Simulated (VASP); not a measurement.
Write the native input for VASP 6.6.1 that does the following.

```yaml
Task: relaxation of cell and atoms
Functional: PBEsol
Potentials_or_basis: VASP PAW PBE potentials, release 64 (Cd)
Cutoff: 500 eV
k_mesh: 9 × 9 × 9
Occupations: fermi-dirac, width 0.05 eV
Spin: no spin polarisation
Dipole_correction: no
Further_INCAR_settings: ALGO = Normal; EDIFF = 1e-07; IBRION = 2; EDIFFG = -0.02; NSW = 50; ISIF = 3
```

The structure of Cd lies in POSCAR:

```
Cd
1.0
    1.7550000000      1.7550000000      1.7550000000
   -1.7550000000      1.7550000000      1.7550000000
   -1.7550000000     -1.7550000000      1.7550000000
Cd
1
Direct
    0.0000000000      0.0000000000      0.0000000000
```

This isn't the form of Cd at room conditions, which is hcp.

One way to write it, as run:

INCAR

```
SYSTEM = Cd
PREC = Accurate
ENCUT = 500
EDIFF = 1E-7
ISMEAR = -1
SIGMA = 0.05
LREAL = .False.
LASPH = .True.
NELM = 120
ALGO = Normal
ISIF = 3
LWAVE = .False.
LCHARG = .False.
GGA = PS
IBRION = 2
NSW = 50
EDIFFG = -0.02
GGA_COMPAT = .False.
NELMIN = 4
```

KPOINTS

```
Automatic mesh
0
Gamma
  9 9 9
  0 0 0
```

Potentials or basis: VASP PAW PBE potentials, release 64 (Cd).

Run with:

```console
$ cat potpaw_PBE.64/Cd/POTCAR > POTCAR
$ mpirun -np 1 vasp_std > vasp.out
```

It gave:

```
Relaxed volume                        : 21.54 Å³/atom
Relaxed cell                          : a = 3.036 Å, b = 3.036 Å, c = 3.036 Å, α = 70.53°, β = 109.47°, γ = 70.53°
Space group after relaxing (to 0.1 Å) : Im-3m (No. 229)
Energy gained by relaxing             : 0.1 meV/atom
Ionic steps                           : 2
Pressure after relaxing               : 0.0 GPa
Band gap on the k mesh                : zero (bands 6 and 7 overlap by 2.83 eV)
```

Caveat: the PAW data sets were made with another functional, which shifts forces and pressure a little.

Run time: 15 s on 1 thread of Intel Xeon 8259CL, with other jobs on the host, peak memory 0.14 GiB.
